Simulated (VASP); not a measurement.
A run of VASP 6.6.1 is set up as follows.

INCAR

```
SYSTEM = SnO2
PREC     = Accurate       ! precision mode
ENCUT    = 520            ! plane-wave cutoff, eV
EDIFF    = 1E-6           ! SCF threshold, eV
ISMEAR   = -1             ! smearing method
SIGMA    = 0.3            ! smearing width, eV
LREAL    = Auto         
LASPH    = .True.         ! aspherical terms in the spheres
NELM     = 80             ! most SCF steps
ALGO     = Normal         ! electronic algorithm
ISIF     = 2              ! what is computed and relaxed
LWAVE    = .False.        ! write WAVECAR
LCHARG   = .False.        ! write CHGCAR
GGA      = PE             ! functional
NBANDS   = 122            ! bands
```

The input KPOINTS:

```
Automatic mesh
0
Gamma
  2 2 2
  0 0 0
```

File POSCAR:

```
SnO2
1.0
   -4.8429440000     -4.8429440000      0.0000000000
    4.8429440000     -4.8429440000      0.0000000000
    0.0000000000      0.0000000000      6.5201820000
Sn O
8 16
Direct
    0.0502999828      0.5033921516      0.2314812685
    0.5087401382      0.5052092281     -0.0030213881
   -0.0238697784      0.5310819204      0.7131089286
    0.4804205871      0.5032579357      0.4759836459
    0.4823409067      0.0007330252      0.1999330694
   -0.0085072221      0.0092092744     -0.0255974450
    0.5254861506     -0.0137726143      0.6907015786
   -0.0051311764      0.0214022710      0.4724561370
    0.0132563994      0.2137749270      0.2203926209
   -0.0249435054      0.8124810033      0.2403920627
    0.2164179474      0.5508632766     -0.0932949418
    0.8298464735      0.5228224815      0.0055980032
    0.0203182197      0.2191229137      0.6870667107
   -0.0449003746      0.8205649291      0.7297342313
    0.2203102080      0.5405080050      0.4838208504
    0.8308789034      0.5609604406      0.4330707333
    0.4947094164      0.6955170244      0.2324474992
    0.4797391834      0.3191963401      0.2160215773
    0.6940406497      0.0921340408     -0.0396001216
    0.2904534928      0.0326351079     -0.0523758386
    0.5449061563      0.6912221161      0.7214829279
    0.5421082713      0.2745437486      0.6806098357
    0.6950008094      0.0247886410      0.3900197878
    0.3097083097     -0.0306425183      0.4837901764
```

Potentials or basis: VASP PAW PBE potentials, release 64 (Sn_d, O).

Launch:

```console
$ cat potpaw_PBE.64/Sn_d/POTCAR potpaw_PBE.64/O/POTCAR > POTCAR
$ mpirun -np 1 vasp_std > vasp.out
```

Predict the band gap on the k mesh.

0.21 eV.

Predict the largest force.

7.257 eV/Å.

Estimate the pressure.

2.4 GPa.

Forces on the atoms (eV/Å):
```
Sn   2.068 -0.143 -2.196
Sn  -0.627 -1.258 -3.782
Sn  -1.111  1.270  0.422
Sn  -6.098 -3.823  0.925
Sn   1.334  0.345 -1.109
Sn   0.498 -0.024  0.343
Sn   0.569 -0.709  0.776
Sn  -1.148  0.773 -1.167
O   -0.996  0.030 -0.034
O   -0.210 -2.047 -1.730
O   -0.490  0.424  2.434
O    0.254  0.814 -1.766
O    0.822 -0.061  1.674
O    1.481 -1.514 -0.502
O    4.221  3.797  0.159
O   -0.348  1.957  2.179
O    0.886 -0.576 -0.973
O   -0.287  1.473  1.344
O   -1.538  1.805 -0.035
O   -1.518 -0.323  0.522
O   -0.447  0.127  0.551
O    2.763 -2.047  0.038
O   -0.917 -0.588  3.551
O    0.837  0.299 -1.625
```

Caveat: the k points lie up to 0.48 Å⁻¹ apart; the smearing spreads over this small gap; the atoms stand as in a frame of molecular dynamics; so wide a smearing shifts energies and pressures; semilocal functionals underestimate gaps, and a narrow one can read as zero; spin-orbit coupling is left out, which moves the levels of the heavy elements; forces of over 1 eV/Å act on the atoms, so gaps and moduli don't describe the material at rest.

Cost: the PBE single point behind this (24 atoms in its input) took 7.4 min of wall time on one MPI rank of Intel Xeon Platinum 8488C (Sapphire Rapids). The host was shared with other jobs.
